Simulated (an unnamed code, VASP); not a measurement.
## SiC: VASP beside the unnamed code

```xyz
8
Lattice="-3.0760 0.0000 0.0000 -1.5380 -2.6639 0.0000 -0.7692 -0.4441 10.0960" Properties=species:S:1:pos:R:3 pbc="T T T"
Si   -1.5380   -0.8880    6.6003
Si   -1.5380   -0.8880    1.5523
Si   -3.0760   -1.7759    9.1243
Si   -3.0760   -1.7759    4.0763
C    -1.5380   -0.8880    8.5437
C    -1.5380   -0.8880    3.4957
C    -3.0760   -1.7759    0.9717
C    -3.0760   -1.7759    6.0197
```

Alike in both runs: task single point; functional PBE; k mesh 10 × 10 × 3; occupations gaussian, width 0.05 eV; no spin polarisation.

```csv
,VASP,unnamed code
version,VASP 6.6.1,unnamed code
potentials or method,"VASP PAW PBE potentials, release 64 (Si, C)","scalar-relativistic, plane waves, PAW"
plane-wave cutoff (eV),520,420
valence electrons in the cell,32,32
```

|  | VASP | unnamed code | unnamed code less VASP |
| --- | --- | --- | --- |
| gap on the k mesh at the Fermi level (eV) | 1.08 | 1.08 | +0.003 |
| least direct gap on the mesh (eV) | 2.55 | 2.55 | +0.003 |
| pressure (GPa) | 2.8 | 2.8 | +0.05 |
| traceless stress, the component that is largest in VASP (GPa) | 7.05 | 7.03 | -0.017 |
| rms of the force components (eV/Å) | 0.655 | 0.655 | 0.0000 |

Atom by atom the forces differ by 0.002 eV/Å (rms over components).

Run times:

|  | VASP | unnamed code |
| --- | --- | --- |
| wall time | not given | 7.5 s |
| run on | 1 core | 2 threads |
| processor | Intel Xeon Platinum 8375C (Ice Lake) | Arm Neoverse V1 |
| launch command | `mpirun -np 1 vasp_std > vasp.out` | `dft run input.yaml --threads 2 --pin off --max-ram 5120MiB --backend cpu --events-out ev --progress --plain --runs-dir out` |

Each run was timed once on a host shared with other jobs, which can slow it. A time includes anything else that the run computed. The unnamed code was a development build. These times show the scale of the cost.
